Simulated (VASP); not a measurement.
Runs of VASP 6.6.1 on CoSi2. The structure is that of space group Fm-3m (No. 225), or close to it. The cells are those of the table. 

```csv
cell,gap on the mesh (eV),pressure (GPa)
"a = 3.912 Å, angles 60.0°, 3 atoms",none,-13.7
"a = 3.828 Å, angles 60.0°, 3 atoms",none,-5.2
"a = 3.864 Å, angles 60.0°, 3 atoms",none,-9.3
"a = 3.673 Å, angles 60.0°, 3 atoms",none,(a)
```

Alike in all rows: task single point; level PBE; potentials or basis VASP PAW PBE potentials, release 64 (Co, Si); no spin polarisation; k mesh 14 × 14 × 14; cutoff (eV) 600; smearing gaussian 0.1 eV.

Problem. Estimate the missing entries.

Solution. (a) 20.7.

Caveats: an odd number of electrons without spin polarisation forces a metal; a magnetic or distorted state may lie lower; the cell stands under tension (at least some runs); the cell stands under pressure (at least some runs).

A gap of «none» marks levels without a gap at the run's occupations.

Cost: 4 timed runs behind this (PBE single point; inputs of 3 atoms) took 55 to 69 s of wall time each, on one MPI rank of various AMD EPYC and Intel Xeon processors. Launch command: `mpirun -np 1 vasp_std > vasp.out`. The hosts were shared with other jobs.
